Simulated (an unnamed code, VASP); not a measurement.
N: VASP beside the unnamed code

INCAR

```
SYSTEM = N
ALGO = Normal
EDIFF = 1E-7
EDIFFG = -0.005
ENCUT = 1330
GGA = PS
GGA_COMPAT = .FALSE.
IBRION = 2
ISIF = 3
ISMEAR = 0
LASPH = .TRUE.
LCHARG = .FALSE.
LREAL = .FALSE.
LWAVE = .FALSE.
NELM = 120
NELMIN = 4
NSW = 100
PREC = Accurate
SIGMA = 0.02
```

KPOINTS

```
k-points
0
G
  6 6 4
  0 0 0
```

File POSCAR:

```
N
1.0
    4.3908586250      0.0000000000      0.0000000000
    0.0000000000      4.3908586250      0.0000000000
    0.0000000000      0.0000000000      5.7140695372
N
4
Direct
    0.9114484703      0.9114484703      0.0000000000
    0.5885515297      0.4114484703      0.5000000000
    0.0885515297      0.0885515297      0.0000000000
    0.4114484703      0.5885515297      0.5000000000
```

Input for the unnamed code:

```yaml
crystal:
  lattice:
    - [4.390858625, 0.0, 0.0]
    - [0.0, 4.390858625, 0.0]
    - [0.0, 0.0, 5.7140695372]
  atoms:
    - { symbol: "N", position: [0.9114484703, 0.9114484703, 0.0] }
    - { symbol: "N", position: [0.5885515297, 0.4114484703, 0.5] }
    - { symbol: "N", position: [0.0885515297, 0.0885515297, 0.0] }
    - { symbol: "N", position: [0.4114484703, 0.5885515297, 0.5] }
basis:
  ecutwfc: 420
kpoints:
  mp_grid: { grid: [6, 6, 4] }
hamiltonian:
  xc: pbesol
scf:
  occupations: { method: gaussian, width: 0.02 }
output:
  forces: true
  stress: true
  eigenvalues: true
relax:
  adjacent_minimum: "off"
  f_tol: 0.005
  max_steps: 80
  cell: { stress_tol: 0.05 }
```

Alike in both runs: task relaxation of cell and atoms; functional PBEsol; k mesh 6 × 6 × 4; occupations gaussian, width 0.02 eV; no spin polarisation.

|  | VASP | unnamed code |
| --- | --- | --- |
| version | VASP 6.6.1 | unnamed code |
| potentials or method | VASP PAW PBE potentials, release 64 (N_h) | scalar-relativistic, plane waves, PAW |
| plane-wave cutoff (eV) | 1330 | 420 |
| valence electrons in the cell | 20 | 20 |

The unnamed code gave:

| Item | Value |
| --- | --- |
| gap on the k mesh at the Fermi level, each at its own relaxed structure (eV) | 7.34 |
| relaxed volume (Å³/atom) | 27.54 |
| relaxed length of the cell vector where the two differ most in proportion (Å) | 5.714 |

**Question.** Which values does VASP return?

**Answer.** gap on the k mesh at the Fermi level, each at its own relaxed structure (eV): 7.21; relaxed volume (Å³/atom): 25.56; relaxed length of the cell vector where the two differ most in proportion (Å): 5.557.

VASP's potentials were made for PBE, not for PBEsol. One of these differences is far larger than is usual between the two programs; its cause wasn't traced.

Cost of the runs:

|  | VASP | unnamed code |
| --- | --- | --- |
| wall time | not given | 2.2 s |
| run on | 1 core | 4 threads |
| processor | AMD EPYC 9R45 (Zen 5) | not recorded |
| launch command | `mpirun -np 1 vasp_std > vasp.out` | `dft run input.yaml --threads 4 --pin off --max-ram 9216MiB --backend cpu --events-out ev --progress --plain --runs-dir out` |

Each time is that of a single run on a shared host, so it is rough. The unnamed code's time covers its whole relaxation, of 2 steps. The unnamed code was a development build.
